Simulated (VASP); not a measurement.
# HC2 (P6/mmm) in VASP: further runs, part 2 of 2

VASP 6.6.1.

## 3. Single point, PBE+D3(BJ)

This run uses another cell than the first one, of 10.12 Å³/atom.

Input file INCAR:

```
  ALGO = Normal
  EDIFF = 1E-6
  ENCUT = 600
  GGA = PE
  GGA_COMPAT = F
  ISIF = 2
  ISMEAR = 0
  IVDW = 12
  LASPH = T
  LCHARG = T
  LELF = T
  LREAL = F
  LVHAR = T
  LWAVE = F
  NBANDS = 12
  NELM = 120
  PREC = Accurate
  SIGMA = 0.1
```

Input file KPOINTS:

```
k-points
0
Gamma
  6 6 6
```

Input file POSCAR:

```
HC2
1.0
    2.9632977513      0.0000000000      0.0000000000
   -1.4816488757      2.5662911316      0.0000000000
    0.0000000000      0.0000000000      3.9929018400
H C
1 2
Direct
    0.0000000000      0.0000000000      0.0000000000
    0.0000000000      0.0000000000      0.6589799362
    0.0000000000      0.0000000000      0.3410200638
```

Potentials or basis: VASP PAW PBE potentials, release 64 (H, C).

Run with:

```bash
$ cat potpaw_PBE.64/H/POTCAR potpaw_PBE.64/C/POTCAR > POTCAR
$ mpirun -np 1 vasp_std > vasp.out
```

OUTCAR:

```text
EDIFF = 1E-6
   ENCUT = 600
   GGA = PE
   ISIF = 2
   ISMEAR = 0
   IVDW = 12
   LASPH = T
   LREAL = F
   NELM = 120
   PREC = Accurate
 IVDW          = 12

 ion  position               nearest neighbor table
   1  0.000  0.000  0.000-   2 1.36   3 1.36
   2  0.000  0.000  0.659-   3 1.27   1 1.36
   3  0.000  0.000  0.341-   2 1.27   1 1.36

  LATTYP: Found a hexagonal cell.
 ALAT       =     2.9632977513
 C/A-ratio  =     1.3474521210

  Lattice vectors:

 A1 = (   2.9632977513,   0.0000000000,   0.0000000000)
 A2 = (  -1.4816488757,   2.5662911316,   0.0000000000)
 A3 = (   0.0000000000,   0.0000000000,   3.9929018400)

Analysis of symmetry for initial positions (statically):
=====================================================================
 Subroutine PRICEL returns:
 Original cell was already a primitive cell.

 Routine SETGRP: Setting up the symmetry group for a
 hexagonal supercell.

 Subroutine GETGRP returns: Found 24 space group operations
 (whereof 24 operations were pure point group operations)
 out of a pool of 24 trial point group operations.

The static configuration has the point symmetry D_6h.

Analysis of symmetry for dynamics (positions and initial velocities):
=====================================================================
 Subroutine PRICEL returns:
 Original cell was already a primitive cell.

 Routine SETGRP: Setting up the symmetry group for a
 hexagonal supercell.

 Subroutine GETGRP returns: Found 24 space group operations
 (whereof 24 operations were pure point group operations)
 out of a pool of 24 trial point group operations.

The dynamic configuration has the point symmetry D_6h.

 Subroutine INISYM returns: Found 24 space group operations
 (whereof 24 operations are pure point group operations),
 and found     1 'primitive' translations
[... 122 lines left out ...]
   GGA     = PE    functional components
   LHFCALC =     F    Hartree Fock is set to
   AEXX    =    0.0000 exact exchange contribution
   IVDW    =    12    specifies the selected vdW correction
   LEPSILON=     F    determine dielectric tensor
   LRPA    =     F    only Hartree local field effects (RPA)
 non-spin polarized calculation
 Gauss-broadening in eV      SIGMA  =   0.10
  energy-cutoff  :      600.00
  volume of cell :       30.36
 maximum number of plane-waves:      1024
 NGX is ok and might be reduce to    24
   NGX = 11   NGY = 11   NGZ = 15

 number of electron       9.0000000 magnetization

 Free energy of the ion-electron system (eV)
  ---------------------------------------------------
  ext. energy  EPLUGINS =         0.00000000
  ---------------------------------------------------
  free energy    TOTEN  =       -16.08418643 eV

  energy without entropy =      -16.07320739  energy(sigma->0) =      -16.07869691

 E-fermi :  -0.1973     XC(G=0):  -8.9646

 val. band max:       -0.2205935262   @ k =   0.5000   0.0000   0.5000
 cond. band min:      -0.1400620648   @ k =   0.3333  -0.0000   0.5000
 fundamental gap:      0.0805314614
 Fermi energy:        -0.1972947939

 k-point     1 :       0.0000    0.0000    0.0000
  band No.  band energies     occupation
      1     -14.2979      2.00000
      2      -7.2486      2.00000
      3      -4.3476      2.00000
      4       0.4212      0.00000
      5       0.4212      0.00000
      6       8.0217      0.00000
      7       8.0217      0.00000
      8       8.8106      0.00000
      9      12.3192      0.00000
     10      17.1300      0.00000
     11      18.1350      0.00000
     12      18.1350      0.00000
[... 331 lines left out ...]
 k-point    24 :       0.3333   -0.0000    0.5000
  band No.  band energies     occupation
      1     -13.0352      2.00000
      2      -8.4249      2.00000
      3      -2.7310      2.00000
      4      -0.1401      0.41829
      5      -0.0203      0.01230
      6       2.8684      0.00000
      7       6.3476      0.00000
      8       9.0552      0.00000
      9      13.1985      0.00000
     10      14.1456      0.00000
     11      16.0736      0.00000
     12      17.2769      0.00000

 [... further k-points ...]

------------------------ aborting loop because EDIFF is reached ----------------------------------------

 Edisp (eV)   -0.33100

 E8    (eV) :    -0.0906

  FORCE on cell =-STRESS in cart. coord.  units (eV):
  Direction    XX          YY          ZZ          XY          YZ          ZX
  --------------------------------------------------------------------------------------
  -------------------------------------------------------------------------------------
  Total      -0.05275    -0.05275     0.08654     0.00000    -0.00000     0.00000
  in kB      -2.78343    -2.78343     4.56624     0.00000    -0.00000     0.00000
  external pressure =       -0.33 kB  Pullay stress =        0.00 kB

 VOLUME and BASIS-vectors are now :
 -----------------------------------------------------------------------------
  energy-cutoff  :      600.00
  volume of cell :       30.36
      direct lattice vectors                 reciprocal lattice vectors
     2.963297751  0.000000000  0.000000000     0.337461870  0.194833701  0.000000000
    -1.481648876  2.566291132  0.000000000     0.000000000  0.389667403  0.000000000
     0.000000000  0.000000000  3.992901840     0.000000000  0.000000000  0.250444424

 POSITION                                       TOTAL-FORCE (eV/Angst)
 -----------------------------------------------------------------------------------
      0.00000      0.00000      0.00000        -0.000000     -0.000000     -0.000000
      0.00000      0.00000      2.63124        -0.000000     -0.000000      0.056540
      0.00000      0.00000      1.36166         0.000000      0.000000     -0.056540
 -----------------------------------------------------------------------------------
    total drift:                                0.000000      0.000000      0.000000

  FREE ENERGIE OF THE ION-ELECTRON SYSTEM (eV)
  ---------------------------------------------------
  free  energy   TOTEN  =       -16.4151885415 eV

  energy  without entropy=      -16.4042095023  energy(sigma->0) =      -16.40969902
```

It took 8.6 s on 1 thread of Intel Xeon 8481C, shared host; peak memory 0.16 GiB.

What came out:

```
Free energy                : -16.4152 eV
Pressure                   : 0.0 GPa
Largest force              : 0.057 eV/Å
Band gap on the k mesh     : zero (an odd number of electrons rules out a gap without spin polarisation)
Dispersion energy per atom : -0.110 eV
```

Forces in eV/Å, atoms in the order of the input:
```
H    0.000  0.000  0.000
C    0.000  0.000  0.057
C    0.000  0.000 -0.057
```

Stress tensor (GPa, compression positive):
```
-0.28  0.00  0.00
 0.00 -0.28  0.00
 0.00  0.00  0.46
```

Caveat: the k points lie up to 0.41 Å⁻¹ apart, too coarse for converged energies and pressures of a metal; an odd number of electrons without spin polarisation forces a metal; a magnetic or distorted state may lie lower.

## 4. Single point, PBE+D3(BJ), collinear spin

Input file INCAR:

```
  ALGO = Normal
  EDIFF = 1E-6
  ENCUT = 600
  GGA = PE
  GGA_COMPAT = False
  ISIF = 2
  ISMEAR = 0
  ISPIN = 2
  IVDW = 12
  LASPH = True
  LCHARG = False
  LORBIT = 11
  LREAL = False
  LWAVE = False
  MAGMOM = 0 1 1
  NBANDS = 16
  NELM = 200
  PREC = Accurate
  SIGMA = 0.1
```

KPOINTS is that of step 3.

Input file POSCAR:

```
HC2
1.0
    3.2598280600      0.0000000000      0.0000000000
   -1.6299140300      2.8230939100      0.0000000000
    0.0000000000      0.0000000000      3.6478780000
H C
1 2
Direct
    0.0000000000      0.0000000000      0.0000000000
    0.0000000000      0.0000000000      0.6604415900
    0.0000000000      0.0000000000      0.3395584100
```

Run with:

```bash
$ cat potpaw_PBE.64/H/POTCAR potpaw_PBE.64/C/POTCAR > POTCAR
$ mpirun -np 1 vasp_std > vasp.out
```

Wall time 34 s (1 thread of Intel Xeon (Emerald Rapids), shared host); peak memory 0.19 GiB.

It converged, with:

```yaml
Free_energy: -15.8716 eV
Pressure: 19.5 GPa
Largest_force: 5.714 eV/Å
Net_moment: 0.24 μB per cell
Site_moments: H +0.01; C +0.09 μB
Valence_electrons_inside_the_program's_atomic_spheres: H 0.64; C 2.63
Dispersion_energy_per_atom: -0.094 eV
```

Forces in eV/Å, atoms in the order of the input:
```
H    0.000  0.000  0.000
C    0.000  0.000  5.714
C    0.000  0.000 -5.714
```

Stress tensor (GPa, compression positive):
```
 1.21  0.00  0.00
 0.00  1.21  0.00
 0.00  0.00 56.23
```

Levels at points of the mesh, in eV from the Fermi level:
Spin up:
| k point | band 1 | band 2 | band 3 | band 4 | band 5 | band 6 | band 7 | band 8 | band 9 | band 10 |
| --- | --- | --- | --- | --- | --- | --- | --- | --- | --- | --- |
| (0.00, 0.00, 0.00) | -13.71 | -7.64 | -2.47 | -0.27 | -0.27 | 8.01 | 9.13 | 9.13 | 14.42 | 16.69 |
| (0.50, 0.00, 0.00) | -13.07 | -7.31 | -3.03 | -1.75 | -0.83 | 6.81 | 8.66 | 10.35 | 11.10 | 16.78 |
| (0.00, 0.00, 0.50) | -13.02 | -9.72 | 0.00 | 0.19 | 0.19 | 7.24 | 7.24 | 10.03 | 11.45 | 13.38 |
| (0.50, 0.00, 0.50) | -12.48 | -9.09 | -2.19 | -0.30 | 0.61 | 3.16 | 6.43 | 12.68 | 12.90 | 14.43 |
Spin down:
```tsv
k point	band 1	band 2	band 3	band 4	band 5	band 6	band 7	band 8	band 9
(0.00, 0.00, 0.00)	-13.55	-7.47	-2.18	-0.10	-0.10	8.06	9.34	9.34	14.54
(0.50, 0.00, 0.00)	-12.90	-7.13	-2.90	-1.45	-0.68	6.98	8.86	10.39	11.16
(0.00, 0.00, 0.50)	-12.86	-9.54	0.30	0.36	0.36	7.43	7.43	10.08	11.55
(0.50, 0.00, 0.50)	-12.31	-8.90	-2.06	-0.14	0.94	3.28	6.60	12.74	12.95
```

Caveat: the k points lie up to 0.37 Å⁻¹ apart; a moment this small can come from the mesh or the smearing; forces of over 1 eV/Å act on the atoms, so gaps and moduli don't describe the material at rest.

## 5. Relaxation of cell and atoms, PBE+D3(BJ)

This run uses another cell than the first one, of 10.12 Å³/atom.

Input file INCAR:

```
SYSTEM = HC2
  ALGO = Normal
  EDIFF = 1E-7
  EDIFFG = -0.01
  ENCUT = 600
  GGA = PE
  GGA_COMPAT = .FALSE.
  IBRION = 2
  ISIF = 3
  ISMEAR = 0
  IVDW = 12
  LASPH = .TRUE.
  LCHARG = .FALSE.
  LREAL = .FALSE.
  LWAVE = .FALSE.
  NELM = 120
  NELMIN = 4
  NSW = 100
  PREC = Accurate
  SIGMA = 0.1
```

Input file KPOINTS:

```
k-points
0
G
  18 18 12
  0 0 0
```

Input file POSCAR:

```
HC2
1.0
    2.9632977513      0.0000000000      0.0000000000
   -1.4816488757      2.5662911316      0.0000000000
    0.0000000000      0.0000000000      3.9929018400
H C
1 2
Direct
    0.0000000000      0.0000000000      0.0000000000
    0.0000000000      0.0000000000      0.6589799362
    0.0000000000      0.0000000000      0.3410200638
```

Run with:

```bash
$ cat potpaw_PBE.64/H/POTCAR potpaw_PBE.64/C/POTCAR > POTCAR
$ mpirun -np 1 vasp_std > vasp.out
```

It took 7.2 min on 1 thread of Intel Xeon (Emerald Rapids), shared host; peak memory 0.22 GiB.

The run converged. Its results:

```
Free energy                           : -16.4095 eV
Relaxed volume                        : 9.61 Å³/atom
Relaxed cell                          : a = 2.874 Å, b = 2.874 Å, c = 4.032 Å, α = 90.00°, β = 90.00°, γ = 120.00°
Space group after relaxing (to 0.1 Å) : P6/mmm (No. 191)
Energy gained by relaxing             : 2.5 meV/atom
Ionic steps                           : 14
Pressure after relaxing               : 0.0 GPa
Band gap on the k mesh                : zero (an odd number of electrons rules out a gap without spin polarisation)
Dispersion energy per atom            : -0.118 eV
```

Step by step:
| step | energy change (eV) | largest force (eV/Å) | pressure (GPa) | volume (Å³) |
| --- | --- | --- | --- | --- |
| 1 | 0.0000 | 0.0838 | 0.18 | 30.36 |
| 2 | 0.0038 | 0.8961 | -2.30 | 30.41 |
| 3 | -0.0006 | 0.1898 | -0.50 | 30.38 |
| 4 | -0.0020 | 0.0781 | -0.78 | 30.34 |
| 5 | -0.0026 | 0.0409 | -1.07 | 30.30 |
| 6 | -0.0036 | 0.0647 | -0.91 | 30.13 |
| 7 | -0.0059 | 0.1367 | -0.42 | 29.63 |
| 8 | -0.0069 | 0.2798 | 0.65 | 28.63 |
| 9 | -0.0072 | 0.2326 | 0.28 | 28.96 |
| 10 | -0.0075 | 0.0360 | -0.13 | 28.85 |
| 11 | -0.0076 | 0.0030 | -0.07 | 28.87 |
| 12 | -0.0076 | 0.0017 | -0.08 | 28.86 |
| 13 | -0.0076 | 0.0017 | -0.06 | 28.86 |
| 14 | -0.0076 | 0.0016 | -0.01 | 28.84 |

Final structure:
```
H C
1.0
     2.87379    0.00000    0.00000
    -1.43689    2.48877    0.00000
     0.00000    0.00000    4.03222
H C
1 2
Direct
  0.00000 0.00000 0.00000
  0.00000 0.00000 0.65835
  0.00000 0.00000 0.34165
```

Levels at points of the mesh, in eV from the Fermi level:
| k point | band 2 | band 3 | band 4 | band 5 | band 6 | band 7 | band 8 |
| --- | --- | --- | --- | --- | --- | --- | --- |
| (0.00, 0.00, 0.00) | -7.19 | -4.61 | 0.78 | 0.78 | 8.24 | 8.24 | 9.06 |
| (0.50, 0.00, 0.00) | -6.04 | -4.30 | -2.73 | -0.28 | 3.83 | 7.34 | 9.95 |
| (0.00, 0.00, 0.50) | -9.44 | -1.22 | 0.98 | 0.98 | 7.33 | 7.51 | 7.51 |
| (0.50, 0.00, 0.50) | -7.68 | -3.81 | -0.03 | -0.02 | 1.59 | 6.35 | 9.24 |

Caveat: an odd number of electrons without spin polarisation forces a metal; a magnetic or distorted state may lie lower.

## 6. Overview

| task | spin | cell | k mesh | gap on the mesh (eV) | pressure (GPa) | largest force (eV/Å) |
| --- | --- | --- | --- | --- | --- | --- |
| single point | off | a = 3.260, b = 3.260, c = 3.648 Å, angles 90.0, 90.0, 120.0°, 3 atoms, atomic positions A | 6 × 6 × 6 | none | 19.0 | 5.58 |
| single point | off | a = 2.963, b = 2.963, c = 3.993 Å, angles 90.0, 90.0, 120.0°, 3 atoms, atomic positions B | 6 × 6 × 6 | none | 0.0 | 0.06 |
| single point | collinear | a = 3.260, b = 3.260, c = 3.648 Å, angles 90.0, 90.0, 120.0°, 3 atoms, atomic positions A | 6 × 6 × 6 | none | 19.5 | 5.71 |
| relaxation of cell and atoms | off | relaxed from a = 2.963, b = 2.963, c = 3.993 Å, angles 90.0, 90.0, 120.0°, 3 atoms, atomic positions B | 18 × 18 × 12 | none | 0.0 | - |

Alike in all rows: level PBE+D3(BJ); potentials or basis VASP PAW PBE potentials, release 64 (H, C); cutoff (eV) 600; smearing gaussian 0.1 eV.

Caveats: some runs use coarse meshes; an odd number of electrons without spin polarisation forces a metal (at least some runs); a magnetic or distorted state may lie lower (at least some runs); a moment this small can come from the mesh or the smearing (at least some runs); forces of over 1 eV/Å act on the atoms, so gaps and moduli don't describe the material at rest (at least some runs).

Total energies depend on the potentials used, so only differences within one code and one set of settings carry meaning.

The gap in the log of VASP goes by the Fermi energy; the results here count the filled bands.